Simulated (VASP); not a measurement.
Input of a VASP 6.6.1 run:

The input INCAR:

```
SYSTEM = Ni
ALGO     = Normal         ! electronic algorithm
EDIFF    = 1E-8           ! SCF threshold, eV
ENCUT    = 520            ! plane-wave cutoff, eV
GGA_COMPAT= .False.      
ISIF     = 2              ! what is computed and relaxed
ISMEAR   = -1             ! smearing method
ISPIN    = 2              ! spin polarisation
LASPH    = .True.         ! aspherical terms in the spheres
LCHARG   = .False.        ! write CHGCAR
LEFG     = .True.       
LMAXMIX  = 4              ! l up to which the mixer works
LORBIT   = 11             ! projections on sites
LREAL    = .False.        ! projectors in reciprocal space
LWAVE    = .False.        ! write WAVECAR
MAGMOM   = 1.5            ! initial moments
NBANDS   = 15             ! bands
NELM     = 200            ! most SCF steps
PREC     = Accurate       ! precision mode
SIGMA    = 0.05           ! smearing width, eV
```

KPOINTS

```
k-points
0
Gamma
  20 20 20
  0 0 0
```

The input POSCAR:

```
Ni
1.0
    0.0000000000      1.8033090000      1.7679500000
    1.8033090000      0.0000000000      1.7679500000
    1.8033090000      1.8033090000      0.0000000000
Ni
1
Direct
    0.0000000000      0.0000000000      0.0000000000
```

Potentials or basis: VASP PAW LDA potentials, release 64 (Ni).

Run with:

```bash
$ cat potpaw_LDA.64/Ni/POTCAR > POTCAR
$ mpirun -np 1 vasp_std > vasp.out
```

Task: What does it give for the net moment?

Result: 0.62 μB per cell.

Task: Estimate the pressure.

Result: -24.6 GPa.

Task: Predict the site moments.

Result: Ni +0.63 μB.

Electric field gradients, principal values (V/Å²):
| atom | least | middle | greatest (by size) |
| --- | --- | --- | --- |
| 1 Ni | 0.666 | 0.667 | -1.332 |

Caveat: the cell differs from its parent crystal (equal xx and yy strain of +2 %); the cell stands under tension; without QUAD_EFG the Cq values of the log hold for a quadrupole moment of 1 mb, not for the nuclei.

Run time: the VASP run behind this took 5.2 min of wall time on one MPI rank of virtual AMD Turin. The host was shared, so the time is rough.
